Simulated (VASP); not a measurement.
# GaSi2Ir3 in VASP: relaxation of cell and atoms with PBEsol

Aim: the relaxation of cell and atoms of GaSi2Ir3 with PBEsol.

Program: VASP 6.6.1. These are calculated values, not measurements. Logs are shortened: lines on timing, memory, paths and dates and some standing lists are left out, and cuts for length are marked.

## 1. The cell of the first run

The typed cell holds 6 atoms: a = 5.702 Å, b = 5.702 Å, c = 3.379 Å, α = 90.00°, β = 90.00°, γ = 60.00°.

## 2. Relaxation of cell and atoms, PBEsol

INCAR

```
SYSTEM = GaSi2Ir3
  PREC = Accurate
  ENCUT = 600
  EDIFF = 1E-6
  ISMEAR = -1
  SIGMA = 0.1
  LREAL = .FALSE.
  LASPH = .TRUE.
  NELM = 100
  ALGO = Normal
  ISIF = 3
  LWAVE = .FALSE.
  LCHARG = .FALSE.
  GGA = PS
  IBRION = 2
  NSW = 60
  EDIFFG = -0.01
```

KPOINTS

```
regular mesh
0
G
  6 6 8
  0 0 0
```

POSCAR

```
GaSi2Ir3
1.0
    2.8512050000      4.9384320000      0.0000000000
   -2.8512050000      4.9384320000      0.0000000000
    0.0000000000      0.0000000000      3.3785380000
Ir Ga Si
3 1 2
Direct
    0.5000000000      0.5000000000      0.5000000000
    0.5000000000      0.0000000000      0.5000000000
    0.0000000000      0.5000000000      0.5000000000
    0.0000000000      0.0000000000      0.0000000000
    0.3333000000      0.3334000000      0.0000000000
    0.6666000000      0.6667000000      0.0000000000
```

Potentials or basis: VASP PAW PBE potentials, release 64 (Ir, Ga_d, Si).

Command:

```sh
$ cat potpaw_PBE.64/Ir/POTCAR potpaw_PBE.64/Ga_d/POTCAR potpaw_PBE.64/Si/POTCAR > POTCAR
$ mpirun -np 1 vasp_std > vasp.out
```

OUTCAR:

```text
SYSTEM = GaSi2Ir3
   PREC = Accurate
   ENCUT = 600
   EDIFF = 1E-6
   ISMEAR = -1
   LREAL = .FALSE.
   LASPH = .TRUE.
   NELM = 100
   ISIF = 3
   GGA = PS
   IBRION = 2
   NSW = 60
   EDIFFG = -0.01

 ion  position               nearest neighbor table
   1  0.500  0.500  0.500-   5 2.36   6 2.36   5 2.36   6 2.36   2 2.85   3 2.85   2 2.85   3 2.85

   2  0.500  0.000  0.500-   6 2.36   6 2.36   5 2.36   5 2.36   3 2.85   3 2.85   1 2.85   1 2.85

   3  0.000  0.500  0.500-   5 2.36   5 2.36   6 2.36   6 2.36   2 2.85   2 2.85   1 2.85   1 2.85

   4  0.000  0.000  0.000-
   5  0.333  0.333  0.000-   3 2.36   3 2.36   1 2.36   1 2.36   2 2.36   2 2.36
   6  0.667  0.667  0.000-   2 2.36   2 2.36   1 2.36   1 2.36   3 2.36   3 2.36

  LATTYP: Found a hexagonal cell.
 ALAT       =     5.7024100669
 C/A-ratio  =     0.5924754552

  Lattice vectors:

 A1 = (   2.8512050000,  -4.9384320000,   0.0000000000)
 A2 = (   2.8512050000,   4.9384320000,   0.0000000000)
 A3 = (   0.0000000000,   0.0000000000,   3.3785380000)

Analysis of symmetry for initial positions (statically):
=====================================================================
 Subroutine PRICEL returns:
 Original cell was already a primitive cell.

 Routine SETGRP: Setting up the symmetry group for a
 hexagonal supercell.

 Subroutine GETGRP returns: Found  4 space group operations
 (whereof  4 operations were pure point group operations)
 out of a pool of 24 trial point group operations.

The static configuration has the point symmetry C_2v.

Analysis of symmetry for dynamics (positions and initial velocities):
=====================================================================
 Subroutine PRICEL returns:
 Original cell was already a primitive cell.

 Routine SETGRP: Setting up the symmetry group for a
 hexagonal supercell.

 Subroutine GETGRP returns: Found  4 space group operations
 (whereof  4 operations were pure point group operations)
 out of a pool of 24 trial point group operations.

The dynamic configuration has the point symmetry C_2v.

 Subroutine INISYM returns: Found  4 space group operations
 (whereof  4 operations are pure point group operations),
 and found     1 'primitive' translations

----------------------------------------------------------------------------------------

                                     Primitive cell

  volume of cell :      95.1429

  direct lattice vectors                    reciprocal lattice vectors
     2.851205000  4.938432000  0.000000000     0.175364451  0.101246712  0.000000000
    -2.851205000  4.938432000  0.000000000    -0.175364451  0.101246712  0.000000000
     0.000000000  0.000000000  3.378538000     0.000000000  0.000000000  0.295986015

  length of vectors
     5.702410067  5.702410067  3.378538000     0.202493425  0.202493425  0.295986015

  position of ions in fractional coordinates (direct lattice)
     0.500000000  0.500000000  0.500000000
     0.500000000  0.000000000  0.500000000
     0.000000000  0.500000000  0.500000000
     0.000000000  0.000000000  0.000000000
     0.333300000  0.333400000  0.000000000
     0.666600000  0.666700000  0.000000000

  ion indices of the primitive-cell ions
   primitive index   ion index
                 1           1
                 2           2
                 3           3
                 4           4
                 5           5
                 6           6

----------------------------------------------------------------------------------------

 KPOINTS: regular mesh

Automatic generation of k-mesh.
 Grid dimensions read from file:
 generate k-points for:    6    6    8

 Generating k-lattice:

  Cartesian coordinates                     Fractional coordinates (reciprocal lattice)
     0.029227409  0.016874452  0.000000000     0.166666667  0.000000000  0.000000000
    -0.029227409  0.016874452  0.000000000     0.000000000  0.166666667  0.000000000
     0.000000000  0.000000000  0.036998252     0.000000000  0.000000000  0.125000000

  Length of vectors
     0.033748904  0.033748904  0.036998252

  Shift w.r.t. Gamma in fractional coordinates (k-lattice)
     0.000000000  0.000000000  0.000000000

 Subroutine IBZKPT returns following result:
 ===========================================

 Found     65 irreducible k-points:

 Following reciprocal coordinates:
            Coordinates               Weight
  0.000000  0.000000  0.000000      1.000000
  0.166667  0.000000  0.000000      4.000000
  0.166667  0.166667  0.000000      2.000000
  0.333333  0.000000  0.000000      4.000000
  0.333333  0.333333  0.000000      2.000000
  0.500000  0.000000  0.000000      2.000000
[... 16 lines left out ...]
  0.500000  0.166667  0.125000      8.000000
  0.333333  0.500000  0.125000      8.000000
 [... further k-points ...]
   k-points           NKPTS =     65   k-points in BZ     NKDIM =     65   number of bands    NBANDS=     28
   number of dos      NEDOS =    301   number of ions     NIONS =      6
   total plane-waves  NPLWV =  64512
   dimension x,y,z NGX =    48 NGY =   48 NGZ =   28
   dimension x,y,z NGXF=    96 NGYF=   96 NGZF=   56
   ions per type =               3   1   2
   NGX,Y,Z   is equivalent  to a cutoff of  13.99, 13.99, 13.78 a.u.
   NGXF,Y,Z  is equivalent  to a cutoff of  27.99, 27.99, 27.56 a.u.
 SYSTEM =  GaSi2Ir3
   PREC   = accura    normal or accurate (medium, high low for compatibility)
   ISTART =      0    job   : 0-new  1-cont  2-samecut
   ICHARG =      2    charge: 1-file 2-atom 10-const
   ISPIN  =      1    spin polarized calculation?
   LNONCOLLINEAR =      F non collinear calculations
   LSORBIT =      F    spin-orbit coupling
   LASPH  =      T    aspherical Exc in radial PAW
   ENCUT  =  600.0 eV  44.10 Ry    6.64 a.u.  11.39 11.39  6.75*2*pi/ulx,y,z
   NELM   =    100;   NELMIN=  2; NELMDL= -5     # of ELM steps
   EDIFF  = 0.1E-05   stopping-criterion for ELM
   LREAL  =      F    real-space projection
   EDIFFG = -.1E-01   stopping-criterion for IOM
   NSW    =     60    number of steps for IOM
   IBRION =      2    ionic relax: 0-MD 1-quasi-New 2-CG
   NFREE  =      1    steps in history (QN), initial steepest desc. (CG)
   ISIF   =      3    stress and relaxation
   ISYM   =      2    0-nonsym 1-usesym 2-fastsym
   POTIM  = 0.5000    time-step for ionic-motion
   TEBEG  =    0.0;   TEEND  =   0.0 temperature during run
   PSTRESS=    0.0 pullay stress
   NELECT =      48.0000    total number of electrons
   NUPDOWN=      -1.0000    fix difference up-down
   EMIN   =  10.00;   EMAX   =-10.00  energy-range for DOS
   EFERMI =   0.00;   METHOD = LEGACY
   ISMEAR =    -1;   SIGMA  =   0.10  broadening in eV -4-tet -1-fermi 0-gaus
   EFERMI_NEDOS =   21; number of points for ismear=-14 and -15
   IALGO  =     38    algorithm
   IMIX   =      4    mixing-type and parameters
     AMIX     =   0.40;   BMIX     =  1.00
     AMIX_MAG =   1.60;   BMIX_MAG =  1.00
  volume/ion in A,a.u.               =      15.86       107.01
  Fermi-wavevector in a.u.,A,eV,Ry     =   1.303256  2.462797 23.109179  1.698477
  Thomas-Fermi vector in A             =   2.434270
   LORBIT       =      0    0 simple, 1 ext, 2 COOP (PROOUT), +10 PAW based schemes
   GGA     = PS    functional components
   LHFCALC =     F    Hartree Fock is set to
   AEXX    =    0.0000 exact exchange contribution
   IVDW    =     0    specifies the selected vdW correction
   LEPSILON=     F    determine dielectric tensor
   LRPA    =     F    only Hartree local field effects (RPA)
 conjugate gradient relaxation of ions
 non-spin polarized calculation
  energy-cutoff  :      600.00
  volume of cell :       95.14
 maximum number of plane-waves:      3193
 NGX is ok and might be reduce to    48

--------------------------------------- Ionic step        1  -------------------------------------------

 number of electron      48.0000005 magnetization

 Free energy of the ion-electron system (eV)
  ---------------------------------------------------
  ext. energy  EPLUGINS =         0.00000000
  ---------------------------------------------------
  free energy    TOTEN  =       -44.76385980 eV

  energy without entropy =      -44.67957794  energy(sigma->0) =      -44.72171887

------------------------ aborting loop because EDIFF is reached ----------------------------------------

  FORCE on cell =-STRESS in cart. coord.  units (eV):
  Direction    XX          YY          ZZ          XY          YZ          ZX
  --------------------------------------------------------------------------------------
  -------------------------------------------------------------------------------------
  Total       -0.4985983     -0.4957183      9.2858893      0.0000000      0.0000000      0.0000000
  in kB       -8.3962448     -8.3477459    156.3715560      0.0000000      0.0000000      0.0000000
  external PRESSURE =      46.5425218 kB  Pullay stress =       0.0000000 kB

 VOLUME and BASIS-vectors are now :
 -----------------------------------------------------------------------------
  energy-cutoff  :      600.00
  volume of cell :       95.14
      direct lattice vectors                 reciprocal lattice vectors
     2.851205000  4.938432000  0.000000000     0.175364451  0.101246712  0.000000000
    -2.851205000  4.938432000  0.000000000    -0.175364451  0.101246712  0.000000000
     0.000000000  0.000000000  3.378538000     0.000000000  0.000000000  0.295986015
[... 281 lines left out ...]
 POSITION                                       TOTAL-FORCE (eV/Angst)
 -----------------------------------------------------------------------------------
      0.00004      4.72001      1.84343        -0.000280     -0.000000      0.000000
      1.36242      2.36010      1.84343         0.000541     -0.000474      0.000000
      1.36242      7.07993      1.84343         0.000541      0.000474      0.000000
      2.72501      4.72001      0.00000        -0.000251     -0.000000      0.000000
     -0.00016      3.14667      0.00000        -0.000276      0.000132      0.000000
     -0.00016      6.29336      0.00000        -0.000276     -0.000132      0.000000
 -----------------------------------------------------------------------------------
    total drift:                               -0.000001      0.000000      0.000000

  FREE ENERGIE OF THE ION-ELECTRON SYSTEM (eV)
  ---------------------------------------------------
  free  energy   TOTEN  =       -45.2757073176 eV

  energy  without entropy=      -45.2049398495  energy(sigma->0) =      -45.24032358

--------------------------------------- Ionic step        9  -------------------------------------------

 number of electron      47.9999997 magnetization

 Free energy of the ion-electron system (eV)
  ---------------------------------------------------
  ext. energy  EPLUGINS =         0.00000000
  ---------------------------------------------------
  free energy    TOTEN  =       -45.27576091 eV

  energy without entropy =      -45.20500236  energy(sigma->0) =      -45.24038163

 E-fermi :   7.9769     XC(G=0): -12.1776

 val. band max:        7.9530627242   @ k =  -0.3333   0.3333   0.5000
 cond. band min:       7.9955296476   @ k =  -0.3333   0.3333   0.3750
 fundamental gap:      0.0424669235
 Fermi energy:         7.9768840186

 k-point     1 :       0.0000    0.0000    0.0000
  band No.  band energies     occupation
      1      -6.5767      2.00000
      2      -6.5732      2.00000
      3      -6.5732      2.00000
      4      -6.5405      2.00000
      5      -6.5405      2.00000
      6      -4.3935      2.00000
[... 20 lines left out ...]
     27      11.5392      0.00000
[... 691 lines left out ...]
      6      -3.0448      2.00000
[... 20 lines left out ...]
     27      10.3809      0.00000
     28      11.5068      0.00000

 [... further k-points ...]

------------------------ aborting loop because EDIFF is reached ----------------------------------------

  FORCE on cell =-STRESS in cart. coord.  units (eV):
  Direction    XX          YY          ZZ          XY          YZ          ZX
  --------------------------------------------------------------------------------------
  -------------------------------------------------------------------------------------
  Total       -0.0249880     -0.0285001      0.0043563      0.0000000      0.0000000      0.0000000
  in kB       -0.4223028     -0.4816567      0.0736229      0.0000000      0.0000000      0.0000000
  external PRESSURE =      -0.2767789 kB  Pullay stress =       0.0000000 kB

 VOLUME and BASIS-vectors are now :
 -----------------------------------------------------------------------------
  energy-cutoff  :      600.00
  volume of cell :       94.80
      direct lattice vectors                 reciprocal lattice vectors
     2.723934434  4.718061324  0.000000000     0.183558016  0.105975731  0.000000000
    -2.723934434  4.718061324  0.000000000    -0.183558016  0.105975731  0.000000000
     0.000000000  0.000000000  3.688321025     0.000000000  0.000000000  0.271126074

 POSITION                                       TOTAL-FORCE (eV/Angst)
 -----------------------------------------------------------------------------------
      0.00004      4.71806      1.84416        -0.000132      0.000000      0.000000
      1.36187      2.35910      1.84416         0.000316     -0.000258      0.000000
      1.36187      7.07702      1.84416         0.000316      0.000258      0.000000
      2.72388      4.71806      0.00000        -0.000253      0.000000      0.000000
     -0.00017      3.14537      0.00000        -0.000124      0.000132      0.000000
     -0.00017      6.29076      0.00000        -0.000124     -0.000132      0.000000
 -----------------------------------------------------------------------------------
    total drift:                                0.000007      0.000000     -0.000000

  FREE ENERGIE OF THE ION-ELECTRON SYSTEM (eV)
  ---------------------------------------------------
  free  energy   TOTEN  =       -45.2757609075 eV

  energy  without entropy=      -45.2050023609  energy(sigma->0) =      -45.24038163

 reached required accuracy - stopping structural energy minimisation
```

Wall time 18 min (1 thread of Intel Xeon 8259CL, shared host); peak memory 0.4 GiB.

Results:

| Quantity | Value |
| --- | --- |
| Free energy | -45.2758 eV |
| Relaxed volume | 15.80 Å³/atom |
| Relaxed cell | a = 5.448 Å, b = 5.448 Å, c = 3.688 Å, α = 90.00°, β = 90.00°, γ = 60.00° |
| Space group after relaxing (to 0.1 Å) | P6/mmm (No. 191) |
| Energy gained by relaxing | 85.3 meV/atom |
| Ionic steps | 9 |
| Pressure after relaxing | 0.0 GPa |
| Band gap on the k mesh | zero (bands 24 and 25 overlap by 2.03 eV) |

The path:
| step | energy change (eV) | largest force (eV/Å) | pressure (GPa) | volume (Å³) |
| --- | --- | --- | --- | --- |
| 1 | 0.0000 | 0.0029 | 4.65 | 95.14 |
| 2 | -0.2109 | 0.0003 | -9.97 | 101.43 |
| 3 | -0.2405 | 0.0008 | -6.48 | 99.69 |
| 4 | -0.4949 | 0.0007 | -3.04 | 96.39 |
| 5 | -0.5037 | 0.0009 | -2.23 | 95.82 |
| 6 | -0.5040 | 0.0009 | -2.12 | 95.74 |
| 7 | -0.5044 | 0.0005 | 1.95 | 93.98 |
| 8 | -0.5118 | 0.0007 | -0.09 | 94.84 |
| 9 | -0.5119 | 0.0004 | -0.03 | 94.80 |

Final structure:
```
CELL_PARAMETERS angstrom
2.72393 4.71806 0.00000
-2.72393 4.71806 0.00000
0.00000 0.00000 3.68832
ATOMIC_POSITIONS crystal
Ir 0.50001 0.49999 0.50000
Ir 0.49999 0.00002 0.50000
Ir 0.99998 0.50001 0.50000
Ga 0.99999 0.00001 0.00000
Si 0.33330 0.33336 0.00000
Si 0.66664 0.66670 0.00000
```

Caveat: the PAW data sets were made with another functional, which shifts forces and pressure a little; spin-orbit coupling is left out, which moves the levels of the heavy elements.

The gap in the log of VASP goes by the Fermi energy; the results here count the filled bands.